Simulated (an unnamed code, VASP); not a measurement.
# One calculation of MoS2, two programs

```xyz
6
Lattice="3.1856 0.0000 0.0000 -1.5928 2.7588 0.0000 0.0000 0.0000 14.5105" Properties=species:S:1:pos:R:3 pbc="T T T"
Mo    0.0000    1.3392    3.6276
Mo    1.5928    0.4196   10.8828
S     0.0000    1.8392    9.3203
S     1.5928    0.9196    2.0651
S     0.0000    1.8392   12.4454
S     1.5928    0.9196    5.1902
```

Change from the starting cell: all Mo atoms moved -0.500 Å, as atom 1 along Cartesian [0 1 0].

Alike in both runs: task single point; functional PBE; k mesh 12 × 12 × 2; occupations gaussian, width 0.05 eV; no spin polarisation.

|  | VASP | unnamed code |
| --- | --- | --- |
| version | VASP 6.6.1 | unnamed code |
| potentials or method | VASP PAW PBE potentials, release 64 (Mo_sv, S) | scalar-relativistic, plane waves, PAW |
| plane-wave cutoff (eV) | 500 | 420 |
| valence electrons in the cell | 52 | 52 |

The unnamed code gave:

| Quantity | Value |
| --- | --- |
| gap on the k mesh at the Fermi level (eV) | none |
| pressure (GPa) | 12.8 |
| traceless stress, the component that is largest in VASP (GPa) | 7.80 |
| rms of the force components (eV/Å) | 3.380 |

**Question.** What did VASP give for the same quantities?

**Answer.** gap on the k mesh at the Fermi level (eV): none; pressure (GPa): 12.6; traceless stress, the component that is largest in VASP (GPa): 7.70; rms of the force components (eV/Å): 3.360.

Atom by atom the forces differ by 0.025 eV/Å (rms over components). A gap of «none» marks a metal or a gap that the smearing closes. With one functional, cell and mesh, what is left measures potentials, basis and numerics.

How long it took:

|  | VASP | unnamed code |
| --- | --- | --- |
| wall time | not given | 54 s |
| run on | 1 core | 1 thread |
| processor | virtual AMD Turin | Intel Xeon at 2.5 GHz (Skylake/Cascade Lake) |
| launch command | `mpirun -np 1 vasp_std > vasp.out` | `dft run input.yaml --threads 1 --pin off --max-ram 2560MiB --backend cpu --events-out ev --progress --plain --runs-dir out` |

Each run was timed once on a shared host, so it is rough. A run may also have computed things that aren't shown. The unnamed code was a development build.
